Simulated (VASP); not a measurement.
# ScSi2 (Fd-3m) in VASP: relaxation of cell and atoms with PBE

Aim: the relaxation of cell and atoms of ScSi2 with PBE.

Program: VASP 6.6.1. These are calculated values, not measurements. Logs are shortened: lines on timing, memory, paths and dates and some standing lists are left out, and cuts for length are marked.

## 1. The cell of the first run

The structure is cubic, space group Fd-3m (No. 227). Conventional cell: a = 7.305 Å, b = 7.305 Å, c = 7.305 Å, α = 90.00°, β = 90.00°, γ = 90.00°. Within 4.0 Å of Sc (site symmetry -43m) lie 12 Si at 3.03 Å and 4 Sc at 3.16 Å. Within 3.4 Å of Si (site symmetry -3m) lie 6 Si at 2.58 Å and 6 Sc at 3.03 Å.

The cell was generated, and may not be a known phase.

## 2. Relaxation of cell and atoms, PBE

Input file INCAR:

```
PREC = Accurate
ENCUT = 500
EDIFF = 1E-7
ISMEAR = 0
SIGMA = 0.1
LREAL = F
LASPH = T
NELM = 120
ALGO = Normal
ISIF = 3
LWAVE = F
LCHARG = F
GGA = PE
IBRION = 2
NSW = 90
EDIFFG = -0.04
GGA_COMPAT = F
NELMIN = 4
```

Input file KPOINTS:

```
regular mesh
0
Gamma
  4 4 4
```

Input file POSCAR:

```
ScSi2
1.0
    0.0000000000      3.6524440500      3.6524440500
    3.6524440500      0.0000000000      3.6524440500
    3.6524440500      3.6524440500      0.0000000000
Sc Si
2 4
Direct
    0.0000000000      0.0000000000      0.0000000000
    0.2500000000      0.2500000000      0.2500000000
    0.6250000000      0.6250000000      0.6250000000
    0.1250000000      0.6250000000      0.6250000000
    0.6250000000      0.6250000000      0.1250000000
    0.6250000000      0.1250000000      0.6250000000
```

Potentials or basis: VASP PAW PBE potentials, release 64 (Sc_sv, Si).

The run is started by

```console
$ cat potpaw_PBE.64/Sc_sv/POTCAR potpaw_PBE.64/Si/POTCAR > POTCAR
$ mpirun -np 1 vasp_std > vasp.out
```

OUTCAR:

```text
PREC = Accurate
   ENCUT = 500
   EDIFF = 1E-7
   ISMEAR = 0
   LREAL = F
   LASPH = T
   NELM = 120
   ISIF = 3
   GGA = PE
   IBRION = 2
   NSW = 90
   EDIFFG = -0.04
   NELMIN = 4

 ion  position               nearest neighbor table
   1  0.000  0.000  0.000-   3 3.03   5 3.03   6 3.03   3 3.03   4 3.03   5 3.03   3 3.03   4 3.03
                             6 3.03   4 3.03   5 3.03   6 3.03   2 3.16   2 3.16   2 3.16   2 3.16
   2  0.250  0.250  0.250-   4 3.03   5 3.03   6 3.03   3 3.03   4 3.03   6 3.03   3 3.03   4 3.03
                             5 3.03   3 3.03   5 3.03   6 3.03   1 3.16   1 3.16   1 3.16   1 3.16
   3  0.625  0.625  0.625-   4 2.58   5 2.58   6 2.58   5 2.58   6 2.58   4 2.58   1 3.03   2 3.03
                             1 3.03   2 3.03   1 3.03   2 3.03
   4  0.125  0.625  0.625-   3 2.58   5 2.58   6 2.58   3 2.58   5 2.58   6 2.58   2 3.03   1 3.03
                             1 3.03   2 3.03   2 3.03   1 3.03
   5  0.625  0.625  0.125-   3 2.58   3 2.58   4 2.58   6 2.58   6 2.58   4 2.58   1 3.03   2 3.03
                             1 3.03   2 3.03   1 3.03   2 3.03
   6  0.625  0.125  0.625-   3 2.58   5 2.58   3 2.58   4 2.58   5 2.58   4 2.58   2 3.03   1 3.03
                             2 3.03   2 3.03   1 3.03   1 3.03

  LATTYP: Found a face centered cubic cell.
 ALAT       =     7.3048881000

  Lattice vectors:

 A1 = (   0.0000000000,   3.6524440500,   3.6524440500)
 A2 = (   3.6524440500,   0.0000000000,   3.6524440500)
 A3 = (   3.6524440500,   3.6524440500,   0.0000000000)

Analysis of symmetry for initial positions (statically):
=====================================================================
 Subroutine PRICEL returns:
 Original cell was already a primitive cell.

 Routine SETGRP: Setting up the symmetry group for a
 face centered cubic supercell.

 Subroutine GETGRP returns: Found 48 space group operations
 (whereof 24 operations were pure point group operations)
 out of a pool of 48 trial point group operations.

The static configuration has the point symmetry T_d .
 The point group associated with its full space group is O_h .

Analysis of symmetry for dynamics (positions and initial velocities):
=====================================================================
 Subroutine PRICEL returns:
 Original cell was already a primitive cell.

 Routine SETGRP: Setting up the symmetry group for a
 face centered cubic supercell.

 Subroutine GETGRP returns: Found 48 space group operations
 (whereof 24 operations were pure point group operations)
 out of a pool of 48 trial point group operations.

The dynamic configuration has the point symmetry T_d .
 The point group associated with its full space group is O_h .

[... 81 lines left out ...]
   ISTART =      0    job   : 0-new  1-cont  2-samecut
   ICHARG =      2    charge: 1-file 2-atom 10-const
   ISPIN  =      1    spin polarized calculation?
   LNONCOLLINEAR =      F non collinear calculations
   LSORBIT =      F    spin-orbit coupling
   LASPH  =      T    aspherical Exc in radial PAW
   ENCUT  =  500.0 eV  36.75 Ry    6.06 a.u.   9.42  9.42  9.42*2*pi/ulx,y,z
   NELM   =    120;   NELMIN=  4; NELMDL= -5     # of ELM steps
   EDIFF  = 0.1E-06   stopping-criterion for ELM
   LREAL  =      F    real-space projection
   EDIFFG = -.4E-01   stopping-criterion for IOM
   NSW    =     90    number of steps for IOM
   IBRION =      2    ionic relax: 0-MD 1-quasi-New 2-CG
   NFREE  =      1    steps in history (QN), initial steepest desc. (CG)
   ISIF   =      3    stress and relaxation
   ISYM   =      2    0-nonsym 1-usesym 2-fastsym
   POTIM  = 0.5000    time-step for ionic-motion
   TEBEG  =    0.0;   TEEND  =   0.0 temperature during run
   PSTRESS=    0.0 pullay stress
   NELECT =      38.0000    total number of electrons
   NUPDOWN=      -1.0000    fix difference up-down
   EMIN   =  10.00;   EMAX   =-10.00  energy-range for DOS
   EFERMI =   0.00;   METHOD = LEGACY
   ISMEAR =     0;   SIGMA  =   0.10  broadening in eV -4-tet -1-fermi 0-gaus
   EFERMI_NEDOS =   21; number of points for ismear=-14 and -15
   IALGO  =     38    algorithm
   IMIX   =      4    mixing-type and parameters
     AMIX     =   0.40;   BMIX     =  1.00
     AMIX_MAG =   1.60;   BMIX_MAG =  1.00
  volume/ion in A,a.u.               =      16.24       109.60
  Fermi-wavevector in a.u.,A,eV,Ry     =   1.196031  2.260171 19.463002  1.430490
  Thomas-Fermi vector in A             =   2.331982
   LORBIT       =      0    0 simple, 1 ext, 2 COOP (PROOUT), +10 PAW based schemes
   GGA     = PE    functional components
   LHFCALC =     F    Hartree Fock is set to
   AEXX    =    0.0000 exact exchange contribution
   IVDW    =     0    specifies the selected vdW correction
   LEPSILON=     F    determine dielectric tensor
   LRPA    =     F    only Hartree local field effects (RPA)
 conjugate gradient relaxation of ions
 non-spin polarized calculation
 Gauss-broadening in eV      SIGMA  =   0.10
  energy-cutoff  :      500.00
  volume of cell :       97.45
 maximum number of plane-waves:      2493
 NGX is ok and might be reduce to    40

--------------------------------------- Ionic step        1  -------------------------------------------

 number of electron      37.9999997 magnetization

 Free energy of the ion-electron system (eV)
  ---------------------------------------------------
  ext. energy  EPLUGINS =         0.00000000
  ---------------------------------------------------
  free energy    TOTEN  =       -35.80047588 eV

  energy without entropy =      -35.75326906  energy(sigma->0) =      -35.77687247

------------------------ aborting loop because EDIFF is reached ----------------------------------------

  FORCE on cell =-STRESS in cart. coord.  units (eV):
  Direction    XX          YY          ZZ          XY          YZ          ZX
  --------------------------------------------------------------------------------------
  -------------------------------------------------------------------------------------
  Total       -2.5966996     -2.5966996     -2.5966996      0.0000000      0.0000000      0.0000000
  in kB      -42.6924997    -42.6924997    -42.6924997      0.0000000      0.0000000      0.0000000
  external PRESSURE =     -42.6924997 kB  Pullay stress =       0.0000000 kB
[... 67 lines left out ...]
--------------------------------------- Ionic step        3  -------------------------------------------

 number of electron      37.9999999 magnetization

 Free energy of the ion-electron system (eV)
  ---------------------------------------------------
  ext. energy  EPLUGINS =         0.00000000
  ---------------------------------------------------
  free energy    TOTEN  =       -35.86172313 eV

  energy without entropy =      -35.82111733  energy(sigma->0) =      -35.84142023

 E-fermi :   8.9709     XC(G=0): -11.2003

 val. band max:        8.9546406502   @ k =   0.5000   0.5000   0.0000
 cond. band min:       8.9903010768   @ k =   0.5000   0.2500   0.0000
 fundamental gap:      0.0356604266
 Fermi energy:         8.9708963747

 k-point     1 :       0.0000    0.0000    0.0000
  band No.  band energies     occupation
      1     -40.5637      2.00000
      2     -40.4900      2.00000
      3     -19.3083      2.00000
      4     -19.3083      2.00000
      5     -19.3083      2.00000
      6     -19.1372      2.00000
[... 230 lines left out ...]
  FREE ENERGIE OF THE ION-ELECTRON SYSTEM (eV)
  ---------------------------------------------------
  free  energy   TOTEN  =       -35.8617231304 eV

  energy  without entropy=      -35.8211173331  energy(sigma->0) =      -35.84142023

 reached required accuracy - stopping structural energy minimisation
```

Run time: 2.9 min. Hardware: 1 thread of Intel Xeon 8481C, shared host; peak memory 0.25 GiB.

Results:

| Quantity | Value |
| --- | --- |
| Free energy | -35.8617 eV |
| Relaxed volume | 15.51 Å³/atom |
| Relaxed cell | a = 5.087 Å, b = 5.087 Å, c = 5.087 Å, α = 60.00°, β = 60.00°, γ = 60.00° |
| Space group after relaxing (to 0.1 Å) | Fd-3m (No. 227) |
| Energy gained by relaxing | 10.2 meV/atom |
| Ionic steps | 3 |
| Pressure after relaxing | 0.0 GPa |
| Band gap on the k mesh | zero (bands 19 and 20 overlap by 1.53 eV) |

Step by step:
```csv
step,energy change (eV),largest force (eV/Å),pressure (GPa),volume (Å³)
1,0.0000,0.0000,-4.27,97.45
2,-0.0521,0.0000,1.88,91.47
3,-0.0612,0.0000,0.00,93.06
```

Final structure:
```
CELL_PARAMETERS angstrom
0.00000 3.59677 3.59677
3.59677 0.00000 3.59677
3.59677 3.59677 0.00000
ATOMIC_POSITIONS crystal
Sc 0.00000 0.00000 0.00000
Sc 0.25000 0.25000 0.25000
Si 0.62500 0.62500 0.62500
Si 0.12500 0.62500 0.62500
Si 0.62500 0.62500 0.12500
Si 0.62500 0.12500 0.62500
```

Caveat: the k points lie up to 0.38 Å⁻¹ apart in the final cell, too coarse for converged energies and pressures of a metal.

The gap in the log of VASP goes by the Fermi energy; the results here count the filled bands.